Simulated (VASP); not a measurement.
# Cd12HF24 (a cell with a defect) in VASP: notebook, part 2 of 2

VASP 6.6.1. Earlier steps stand in the parts before.

### 3 Single point, PBE, collinear spin

The input, INCAR:

```
SYSTEM = Cd12HF24
ALGO = Normal
EDIFF = 1E-6
ENCUT = 520
GGA = PE
ISIF = 2
ISMEAR = 0
ISPIN = 2
LASPH = .True.
LCHARG = .False.
LORBIT = 11
LREAL = Auto
LUSENCCL = .False.
LWAVE = .False.
MAGMOM = 0 0 0 0 0 0 0 0 0 0 0 0 0 0 0 0.2 0 0 0.2 0 0 0.2 0.2 0 0 0 0 0.2 0 0 0.2 0 0 0.2 0 0.2 0.68
NBANDS = 184
NELM = 150
PREC = Accurate
SIGMA = 0.05
```

The input, KPOINTS:

```
k-points
0
Gamma
  2 2 2
  0 0 0
```

The input, POSCAR:

```
Cd12HF24
1.0
    0.0000000000      5.3880000000      5.3880000000
    5.3880000000      0.0000000000      5.3880000000
    8.0820000000      8.0820000000      0.0000000000
Cd F H
12 24 1
Direct
    0.0008100755     -0.0000630329     -0.0002282604
    0.0000635900     -0.0009543942      0.3344707529
    0.0011323607      0.0000826828      0.6659000261
    0.0007926221      0.4992920069     -0.0001757306
    0.0008283325      0.4993760294      0.3336139833
    0.0007401271      0.4993566019      0.6667327523
    0.5003785862     -0.0003272274     -0.0001476394
    0.5005388956     -0.0002918228      0.3336471115
    0.5002663214     -0.0001197160      0.6668178398
    0.5010660362      0.5002574254     -0.0009892861
    0.5001776115      0.4991478070      0.3337949750
    0.5001061646      0.4990923115      0.6675824985
    0.1260933613      0.1248463666      0.0826392883
    0.1259454396      0.1250008027      0.4169364767
    0.1253088652      0.1248620928      0.7501557035
    0.1298231936      0.6232229070      0.0825931926
    0.1254965195      0.6234456303      0.4172469528
    0.1258488679      0.6244162252      0.7497813933
    0.6241489522      0.1287438061      0.0822379209
    0.6247348441      0.1247420995      0.4172882217
    0.6254307559      0.1246030046      0.7500773804
    0.6239354282      0.6234053261      0.0824744058
    0.6242100062      0.6231587090      0.4195430617
    0.6257356206      0.6247917235      0.7498940018
    0.3755339869      0.3737982487      0.2510066524
    0.3754802784      0.3742823330      0.5834484528
    0.3750686746      0.3743915559      0.9164271713
    0.3715218701      0.8757151248      0.2511525522
    0.3756537682      0.8748887937      0.5834726747
    0.3751593226      0.8760238965      0.9160895925
    0.8768579530      0.3707495623      0.2508766218
    0.8756088541      0.3744286540      0.5835342403
    0.8766576305      0.3744672182      0.9163332208
    0.8767147603      0.8761610161      0.2509178018
    0.8755675905      0.8744879090      0.5835429937
    0.8771795119      0.8754164586      0.9141143985
    0.7502259873      0.7497805405      0.1669512138
```

Potentials or basis: VASP PAW PBE potentials, release 64 (Cd, F, H).

The run is started by

```
$ cat potpaw_PBE.64/Cd/POTCAR potpaw_PBE.64/F/POTCAR potpaw_PBE.64/H/POTCAR > POTCAR
$ mpirun -np 1 vasp_std > vasp.out
```

OUTCAR:

```text
SYSTEM = Cd12HF24
   EDIFF = 1E-6
   ENCUT = 520
   GGA = PE
   ISIF = 2
   ISMEAR = 0
   ISPIN = 2
   LASPH = .True.
   LORBIT = 11
   LREAL = Auto
   NELM = 150
   PREC = Accurate

 ion  position               nearest neighbor table
   1  0.001  1.000  1.000-  30 2.33  15 2.33  13 2.33  33 2.33  36 2.34  19 2.34  16 2.34  34 2.34

   2  0.000  0.999  0.334-  28 2.31  34 2.31  31 2.31  35 2.32  20 2.34  14 2.34  17 2.34  13 2.35

   3  0.001  0.000  0.666-  36 2.32  14 2.32  32 2.33  29 2.33  35 2.33  15 2.34  18 2.34  21 2.34
[... 41 lines left out ...]
  35  0.876  0.874  0.584-   2 2.32   3 2.33   6 2.33   9 2.33
  36  0.877  0.875  0.914-   3 2.32   4 2.34   1 2.34   7 2.34
  37  0.750  0.750  0.167-

  LATTYP: Found a face centered orthorhombic cell.
 ALAT       =     7.6197826741
 B/A-ratio  =     1.7320508076
 C/A-ratio  =     2.4494897428

  Lattice vectors:

 A1 = (   8.0820000000,   8.0820000000,   0.0000000000)
 A2 = (   2.6940000000,   8.0820000000,  -5.3880000000)
 A3 = (   0.0000000000,   5.3880000000,   5.3880000000)
[... 2999 lines left out ...]
  in kB       67.3688043     67.3521944     67.3680660     -0.0315355      0.0241826      0.0675486
  external PRESSURE =      67.3630216 kB  Pullay stress =       0.0000000 kB

 VOLUME and BASIS-vectors are now :
 -----------------------------------------------------------------------------
  energy-cutoff  :      520.00
  volume of cell :      469.25
      direct lattice vectors                 reciprocal lattice vectors
     0.000000000  5.388000000  5.388000000    -0.092798812  0.092798812  0.092798812
     5.388000000  0.000000000  5.388000000     0.092798812 -0.092798812  0.092798812
     8.082000000  8.082000000  0.000000000     0.061865875  0.061865875 -0.061865875

 POSITION                                       TOTAL-FORCE (eV/Angst)
 -----------------------------------------------------------------------------------
     13.46782      8.08452      5.39203         0.001281     -0.001081     -0.002954
      8.08605      2.70354      5.38320         0.001401     -0.000255     -0.002659
      5.38225      5.38791      0.00655        -0.003395     -0.001213     -0.001856
     10.77077      8.08485      2.69446         0.004757     -0.000572      0.001988
      5.38691      2.70073      2.69510         0.001811     -0.003102     -0.001617
      8.07907      5.39252      2.69452         0.001686      0.001158      0.001789
[... 29 lines left out ...]
     12.10462     12.11412      9.44299         0.006530     -0.000424     -0.003163
      5.38912      5.39152      8.08204        -0.002061     -0.000301      0.000501
 -----------------------------------------------------------------------------------
    total drift:                               -0.003922      0.013018      0.003122

  FREE ENERGIE OF THE ION-ELECTRON SYSTEM (eV)
  ---------------------------------------------------
  free  energy   TOTEN  =      -131.1348896369 eV

  energy  without entropy=     -131.1348896369  energy(sigma->0) =     -131.13488964

 total charge

# of ion       s       p       d       tot
------------------------------------------
    1        0.232   0.196   9.689  10.117
    2        0.234   0.199   9.693  10.125
    3        0.232   0.198   9.692  10.122
    4        0.232   0.196   9.689  10.117
    5        0.232   0.196   9.689  10.117
    6        0.232   0.197   9.692  10.121
[... 29 lines left out ...]
   36        1.741   4.340   0.000   6.081
   37        0.396   0.003   0.000   0.399
--------------------------------------------------
tot         44.951 106.596 116.291 267.837

 magnetization (x)

# of ion       s       p       d       tot
------------------------------------------
    1       -0.000  -0.000   0.001   0.001
    2        0.002   0.001   0.001   0.005
    3        0.001   0.000   0.000   0.002
    4       -0.000  -0.000   0.001   0.001
    5       -0.000  -0.000   0.001   0.001
    6        0.000   0.000   0.000   0.001
[... 29 lines left out ...]
   36        0.002   0.019   0.000   0.021
   37        0.352   0.001   0.000   0.353
--------------------------------------------------
tot          0.375   0.176   0.011   0.561
```

stdout:

```text
Offloading initialized ...    1 GPUs detected
 POSCAR found type information on POSCAR CdF H
 POSCAR found :  3 types and      37 ions
 scaLAPACK will be used selectively (only on CPU)
 LDA part: xc-table for (Slater+PW92), standard interpolation
 POSCAR, INCAR and KPOINTS ok, starting setup
 FFT: planning ... GRIDC
 FFT: planning ... GRID_SOFT
 FFT: planning ... GRID
 WAVECAR not read
 entering main loop
```

Wall time 3.9 min (1 × NVIDIA H100 80GB with 1 thread of Intel Xeon 8481C, shared host); peak memory 2 GiB.

Results:

* Free energy: -131.1349 eV
* Pressure: 6.7 GPa
* Largest force: 0.012 eV/Å
* Band gap on the k mesh: 1.42 eV
* Net moment: 1.00 μB per cell
* Site moments: Cd +0.00, +0.01 (each value once); F +0.00, +0.02 (each value once); H +0.35 μB
* Valence electrons inside the program's atomic spheres: Cd 10.12; F 6.08; H 0.40

Forces on the atoms (eV/Å):
```
Cd   0.001 -0.001 -0.003
Cd   0.001  0.000 -0.003
Cd  -0.003 -0.001 -0.002
Cd   0.005 -0.001  0.002
Cd   0.002 -0.003 -0.002
Cd   0.002  0.001  0.002
Cd   0.000  0.002  0.003
Cd  -0.001 -0.002 -0.002
Cd  -0.004 -0.001  0.004
Cd  -0.005 -0.001  0.002
Cd   0.001  0.000  0.006
Cd   0.001  0.000 -0.002
F    0.002  0.000 -0.002
F   -0.001  0.000  0.000
F   -0.003  0.001  0.001
F    0.005 -0.007 -0.008
F   -0.001  0.003  0.003
F    0.002 -0.001 -0.001
F   -0.003  0.008 -0.005
F    0.000  0.001 -0.005
F   -0.001  0.003  0.001
F    0.005  0.008  0.005
F   -0.006 -0.005  0.006
F    0.000  0.002 -0.001
F    0.001 -0.008  0.000
F    0.002 -0.004  0.001
F    0.000  0.003  0.000
F   -0.004  0.005  0.006
F    0.000  0.000 -0.002
F   -0.002  0.005 -0.002
F    0.005 -0.003  0.004
F    0.001  0.000  0.003
F    0.000 -0.003  0.000
F   -0.007 -0.002 -0.004
F    0.002  0.002 -0.003
F    0.007  0.000 -0.003
H   -0.002  0.000  0.001
```

Levels at points of the mesh, in eV from the valence-band top:
Spin up:
```tsv
k point	band 154	band 155	band 156	band 157	band 158	band 159	band 160	band 161
(0.00, 0.00, 0.00)	-1.51	-1.46	-1.45	-0.30	2.18	4.50	4.76	5.72
(0.50, 0.00, 0.00)	-1.60	-1.41	-1.40	0.00	3.57	3.86	4.54	4.75
(0.00, 0.50, 0.00)	-1.60	-1.41	-1.40	0.00	3.57	3.86	4.54	4.75
(0.00, 0.50, 0.50)	-1.60	-1.41	-1.40	-0.01	3.50	3.80	4.62	4.86
(0.50, 0.00, 0.50)	-1.60	-1.41	-1.40	-0.01	3.50	3.80	4.62	4.86
(0.50, 0.50, 0.00)	-1.52	-1.50	-1.49	-0.01	3.90	4.00	4.01	4.43
(0.00, 0.00, 0.50)	-1.46	-1.45	-1.45	-0.17	2.68	3.18	5.73	5.74
(0.50, 0.50, 0.50)	-1.59	-1.37	-1.36	0.00	3.39	3.73	5.26	5.35
```
Spin down:
| k point | band 152 | band 153 | band 154 | band 155 | band 156 | band 157 | band 158 | band 159 | band 160 | band 161 |
| --- | --- | --- | --- | --- | --- | --- | --- | --- | --- | --- |
| (0.00, 0.00, 0.00) | -1.53 | -1.51 | -1.50 | -1.44 | -1.44 | 1.42 | 3.73 | 4.52 | 5.09 | 5.75 |
| (0.50, 0.00, 0.00) | -1.61 | -1.61 | -1.60 | -1.40 | -1.39 | 2.80 | 3.58 | 4.20 | 4.57 | 5.03 |
| (0.00, 0.50, 0.00) | -1.61 | -1.61 | -1.60 | -1.40 | -1.39 | 2.80 | 3.58 | 4.20 | 4.57 | 5.03 |
| (0.00, 0.50, 0.50) | -1.60 | -1.60 | -1.59 | -1.40 | -1.39 | 2.76 | 3.51 | 4.20 | 4.63 | 5.12 |
| (0.50, 0.00, 0.50) | -1.60 | -1.60 | -1.59 | -1.40 | -1.39 | 2.76 | 3.51 | 4.20 | 4.63 | 5.12 |
| (0.50, 0.50, 0.00) | -1.63 | -1.53 | -1.50 | -1.48 | -1.48 | 2.87 | 3.92 | 4.01 | 4.02 | 4.95 |
| (0.00, 0.00, 0.50) | -1.51 | -1.45 | -1.44 | -1.44 | -1.44 | 2.11 | 2.69 | 4.46 | 5.75 | 5.77 |
| (0.50, 0.50, 0.50) | -1.59 | -1.59 | -1.59 | -1.36 | -1.35 | 2.70 | 3.40 | 4.37 | 5.28 | 5.36 |

Caveat: the k points lie up to 0.50 Å⁻¹ apart.

### 4 Single point, PBE, collinear spin

The input, INCAR:

```
SYSTEM = Cd12HF24
  PREC = Accurate
  ENCUT = 520
  EDIFF = 1E-6
  ISMEAR = 0
  SIGMA = 0.05
  LREAL = Auto
  LASPH = .True.
  NELM = 150
  ALGO = Normal
  ISIF = 2
  LWAVE = .False.
  LCHARG = .True.
  ISPIN = 2
  MAGMOM = 0 0 0 0 0 0 0 0 0 0 0 0 0 0 0 0.02 0 0 0.02 0 0 0.02 0.02 0 0 0 0 0.02 0 0 0.02 0 0 0.02 0 0.02 0.68
  LORBIT = 11
  GGA = PE
  LELF = .True.
  LVHAR = .True.
  NBANDS = 184
  LUSENCCL = .False.
```

The input, KPOINTS:

```
Automatic mesh
0
Gamma
  2 2 2
  0 0 0
```

POSCAR is that of step 3.

The run is started by

```
$ cat potpaw_PBE.64/Cd/POTCAR potpaw_PBE.64/F/POTCAR potpaw_PBE.64/H/POTCAR > POTCAR
$ mpirun -np 1 vasp_std > vasp.out
```

Run time: 6.2 min. Hardware: 1 × NVIDIA H100 80GB with 1 thread of Intel Xeon 8481C, shared host; peak memory 2.1 GiB.

It converged, with:

- Free energy: -131.1349 eV
- Pressure: 6.7 GPa
- Largest force: 0.012 eV/Å
- Band gap on the k mesh: 1.42 eV
- Net moment: 1.00 μB per cell
- Site moments: Cd +0.00, +0.01 (each value once); F +0.00, +0.02 (each value once); H +0.35 μB
- Valence electrons inside the program's atomic spheres: Cd 10.12; F 6.08; H 0.40

Forces on the atoms (eV/Å):
```
Cd   0.001 -0.001 -0.003
Cd   0.001  0.000 -0.003
Cd  -0.003 -0.001 -0.002
Cd   0.005 -0.001  0.002
Cd   0.002 -0.003 -0.002
Cd   0.002  0.001  0.002
Cd   0.000  0.002  0.003
Cd  -0.002 -0.002 -0.002
Cd  -0.004 -0.001  0.004
Cd  -0.005 -0.001  0.002
Cd   0.001  0.000  0.006
Cd   0.001  0.000 -0.002
F    0.002  0.000 -0.002
F   -0.001  0.000  0.000
F   -0.003  0.001  0.001
F    0.005 -0.007 -0.008
F   -0.001  0.003  0.003
F    0.002 -0.001 -0.001
F   -0.003  0.009 -0.005
F    0.000  0.001 -0.005
F   -0.001  0.003  0.001
F    0.005  0.008  0.006
F   -0.007 -0.005  0.007
F    0.000  0.002 -0.001
F    0.002 -0.008  0.000
F    0.002 -0.004  0.001
F    0.000  0.003  0.000
F   -0.004  0.005  0.006
F    0.000  0.000 -0.002
F   -0.002  0.005 -0.002
F    0.005 -0.003  0.004
F    0.001  0.000  0.003
F    0.000 -0.003  0.000
F   -0.007 -0.002 -0.004
F    0.002  0.002 -0.003
F    0.007  0.000 -0.003
H   -0.002  0.000  0.001
```

Levels at points of the mesh, in eV from the valence-band top:
Spin up:
| k point | band 154 | band 155 | band 156 | band 157 | band 158 | band 159 | band 160 | band 161 |
| --- | --- | --- | --- | --- | --- | --- | --- | --- |
| (0.00, 0.00, 0.00) | -1.51 | -1.46 | -1.45 | -0.30 | 2.18 | 4.50 | 4.76 | 5.72 |
| (0.50, 0.00, 0.00) | -1.60 | -1.41 | -1.40 | 0.00 | 3.57 | 3.86 | 4.54 | 4.75 |
| (0.00, 0.50, 0.00) | -1.60 | -1.41 | -1.40 | 0.00 | 3.57 | 3.86 | 4.54 | 4.75 |
| (0.00, 0.50, 0.50) | -1.60 | -1.41 | -1.40 | -0.01 | 3.50 | 3.80 | 4.62 | 4.86 |
| (0.50, 0.00, 0.50) | -1.60 | -1.41 | -1.40 | -0.01 | 3.50 | 3.80 | 4.62 | 4.86 |
| (0.50, 0.50, 0.00) | -1.52 | -1.50 | -1.49 | -0.01 | 3.90 | 4.00 | 4.01 | 4.43 |
| (0.00, 0.00, 0.50) | -1.46 | -1.45 | -1.45 | -0.17 | 2.68 | 3.18 | 5.73 | 5.74 |
| (0.50, 0.50, 0.50) | -1.59 | -1.37 | -1.36 | 0.00 | 3.39 | 3.73 | 5.26 | 5.35 |
Spin down:
```tsv
k point	band 153	band 154	band 155	band 156	band 157	band 158	band 159	band 160
(0.00, 0.00, 0.00)	-1.51	-1.50	-1.44	-1.44	1.42	3.73	4.52	5.09
(0.50, 0.00, 0.00)	-1.61	-1.60	-1.40	-1.39	2.80	3.58	4.20	4.57
(0.00, 0.50, 0.00)	-1.61	-1.60	-1.40	-1.39	2.80	3.58	4.20	4.57
(0.00, 0.50, 0.50)	-1.60	-1.59	-1.40	-1.39	2.76	3.51	4.20	4.63
(0.50, 0.00, 0.50)	-1.60	-1.59	-1.40	-1.39	2.76	3.51	4.20	4.63
(0.50, 0.50, 0.00)	-1.53	-1.50	-1.48	-1.48	2.87	3.92	4.01	4.02
(0.00, 0.00, 0.50)	-1.45	-1.44	-1.44	-1.44	2.11	2.69	4.46	5.75
(0.50, 0.50, 0.50)	-1.59	-1.59	-1.36	-1.35	2.70	3.40	4.37	5.28
```

Caveat: the k points lie up to 0.50 Å⁻¹ apart.

### 5 Single point, PBE, collinear spin

The input, INCAR:

```
SYSTEM = Cd12HF24
PREC = Accurate
ENCUT = 520
EDIFF = 1E-6
ISMEAR = 0
SIGMA = 0.05
LREAL = Auto
LASPH = .True.
NELM = 150
ALGO = Normal
ISIF = 2
LWAVE = .False.
LCHARG = .False.
ISPIN = 2
MAGMOM = 0 0 0 0 0 0 0 0 0 0 0 0 0 0 0 0.2 0 0 0.2 0 0 0.2 0.2 0 0 0 0 0.2 0 0 0.2 0 0 0.2 0 0.2 0.68
LORBIT = 11
GGA = PE
NELECT = 312.0
NBANDS = 184
LUSENCCL = .False.
```

The input, KPOINTS:

```
regular mesh
0
Gamma
  2 2 2
  0 0 0
```

POSCAR is that of step 4.

The run is started by

```
$ cat potpaw_PBE.64/Cd/POTCAR potpaw_PBE.64/F/POTCAR potpaw_PBE.64/H/POTCAR > POTCAR
$ mpirun -np 1 vasp_std > vasp.out
```

Run time: 4 min. Hardware: 1 × NVIDIA H100 80GB with 1 thread of Intel Xeon 8481C, shared host; peak memory 2 GiB.

Results (log left out):

```yaml
Free_energy: -130.5628 eV
Largest_force: 0.771 eV/Å
Net_moment: 0.00 μB per cell
Valence_electrons_inside_the_program's_atomic_spheres: Cd 10.11, 10.10 (each value once); F 6.08, 6.06 (each value once); H 0.26
```

Forces on the atoms (eV/Å):
```
Cd  -0.079 -0.079  0.752
Cd   0.188  0.186 -0.201
Cd  -0.104 -0.102  0.078
Cd  -0.742 -0.084  0.074
Cd   0.084  0.746 -0.072
Cd   0.023 -0.019  0.001
Cd  -0.086 -0.749  0.074
Cd   0.750  0.081 -0.073
Cd  -0.024  0.020  0.003
Cd  -0.189 -0.188  0.200
Cd   0.077  0.078 -0.750
Cd   0.103  0.102 -0.083
F    0.122  0.120 -0.117
F   -0.140 -0.138  0.041
F    0.026  0.030 -0.142
F    0.380 -0.349 -0.387
F   -0.059 -0.155  0.161
F    0.133  0.056 -0.018
F   -0.347  0.389 -0.388
F   -0.159 -0.057  0.153
F    0.056  0.134 -0.017
F    0.385  0.389  0.348
F   -0.445 -0.444  0.446
F    0.051  0.053 -0.091
F   -0.117 -0.126  0.114
F   -0.028 -0.034  0.144
F    0.138  0.142 -0.041
F   -0.384  0.351  0.390
F   -0.132 -0.057  0.016
F    0.056  0.163 -0.159
F    0.351 -0.382  0.385
F   -0.055 -0.132  0.022
F    0.157  0.055 -0.157
F   -0.390 -0.385 -0.351
F   -0.049 -0.050  0.087
F    0.445  0.436 -0.441
H    0.005 -0.001 -0.003
```

Levels at points of the mesh, in eV from the Fermi level:
Spin up:
```csv
k point,band 152,band 153,band 154,band 155,band 156,band 157,band 158,band 159,band 160,band 161
"(0.00, 0.00, 0.00)",-0.41,-0.32,-0.19,-0.18,-0.17,0.16,3.28,5.53,5.94,6.66
"(0.50, 0.00, 0.00)",-0.40,-0.31,-0.30,-0.22,-0.20,0.41,4.67,5.02,5.64,5.85
"(0.00, 0.50, 0.00)",-0.40,-0.31,-0.30,-0.22,-0.20,0.41,4.67,5.02,5.64,5.85
"(0.00, 0.50, 0.50)",-0.40,-0.30,-0.30,-0.21,-0.20,0.40,4.60,4.95,5.71,5.95
"(0.50, 0.00, 0.50)",-0.40,-0.30,-0.30,-0.21,-0.21,0.40,4.60,4.95,5.71,5.95
"(0.50, 0.50, 0.00)",-0.38,-0.33,-0.27,-0.25,-0.23,0.38,4.92,5.18,5.27,5.44
"(0.00, 0.00, 0.50)",-0.31,-0.31,-0.19,-0.18,-0.17,0.28,3.91,4.19,6.65,6.66
"(0.50, 0.50, 0.50)",-0.37,-0.33,-0.27,-0.19,-0.18,0.42,4.51,4.86,6.23,6.42
```
Spin down:
| k point | band 152 | band 153 | band 154 | band 155 | band 156 | band 157 | band 158 | band 159 | band 160 | band 161 |
| --- | --- | --- | --- | --- | --- | --- | --- | --- | --- | --- |
| (0.00, 0.00, 0.00) | -0.41 | -0.32 | -0.19 | -0.18 | -0.17 | 0.16 | 3.28 | 5.53 | 5.94 | 6.66 |
| (0.50, 0.00, 0.00) | -0.40 | -0.31 | -0.30 | -0.22 | -0.20 | 0.41 | 4.67 | 5.02 | 5.64 | 5.85 |
| (0.00, 0.50, 0.00) | -0.40 | -0.31 | -0.30 | -0.22 | -0.20 | 0.41 | 4.67 | 5.02 | 5.64 | 5.85 |
| (0.00, 0.50, 0.50) | -0.40 | -0.30 | -0.30 | -0.21 | -0.20 | 0.40 | 4.60 | 4.95 | 5.71 | 5.95 |
| (0.50, 0.00, 0.50) | -0.40 | -0.30 | -0.30 | -0.21 | -0.21 | 0.40 | 4.60 | 4.95 | 5.71 | 5.95 |
| (0.50, 0.50, 0.00) | -0.38 | -0.33 | -0.27 | -0.25 | -0.23 | 0.38 | 4.92 | 5.18 | 5.27 | 5.44 |
| (0.00, 0.00, 0.50) | -0.31 | -0.31 | -0.19 | -0.18 | -0.17 | 0.28 | 3.91 | 4.19 | 6.65 | 6.66 |
| (0.50, 0.50, 0.50) | -0.37 | -0.33 | -0.27 | -0.19 | -0.18 | 0.42 | 4.51 | 4.86 | 6.23 | 6.42 |

Caveat: the k points lie up to 0.50 Å⁻¹ apart; the cell carries a net charge on a neutralising background, which shifts energy and pressure; the cell is charged against a uniform background, so pressure and absolute levels hang on convention.
